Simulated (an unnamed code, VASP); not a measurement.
# TePb in VASP and in the unnamed code

```
CELL_PARAMETERS angstrom
0.00000 3.19044 3.19044
3.19044 0.00000 3.19044
3.19044 3.19044 0.00000
ATOMIC_POSITIONS crystal
Pb 0.00000 0.00000 0.00000
Te 0.50000 0.50000 0.50000
```

Alike in both runs: functional LDA; k mesh 10 × 10 × 10; occupations gaussian, width 0.02 eV; no spin polarisation.

The unnamed code relaxed the structure, and its values are those at the end. VASP's run is a single point on that final structure, the one shown.

```csv
,VASP,unnamed code
version,VASP 6.6.1,unnamed code
potentials or method,"VASP PAW LDA potentials, release 64 (Pb_d, Te), cutoff 500 eV","scalar-relativistic, plane waves, PAW"
valence electrons in the cell,20,30
```

VASP gave:

```
gap on the k mesh at the Fermi level (eV) : 0.55
least direct gap on the mesh (eV)         : 0.55
pressure (GPa)                            : 0.1
```

Problem. Which values does the unnamed code return?

Solution. gap on the k mesh at the Fermi level (eV): 0.58; least direct gap on the mesh (eV): 0.58; pressure (GPa): 0.0.

LDA's correlation is that of Perdew and Zunger in VASP and of Perdew and Wang (1992) in the unnamed code. VASP's potentials hold 20 valence electrons a cell and the unnamed code's 30, so a difference there can come from the potentials and not from the codes.

Neither program's run includes spin-orbit coupling.

Cost of the runs:

- unnamed code: 2.2 s of wall time on 4 threads of an Intel Xeon Platinum 8559C (Emerald Rapids), started by `dft run input.yaml --threads 4 --pin off --max-ram 12288MiB --backend cpu --events-out ev --progress --plain --runs-dir out`.

Each time is that of a single run on a shared host, so it is rough. The unnamed code's time covers its whole relaxation, of 2 steps. The unnamed code was a development build. These times show the scale of the cost.
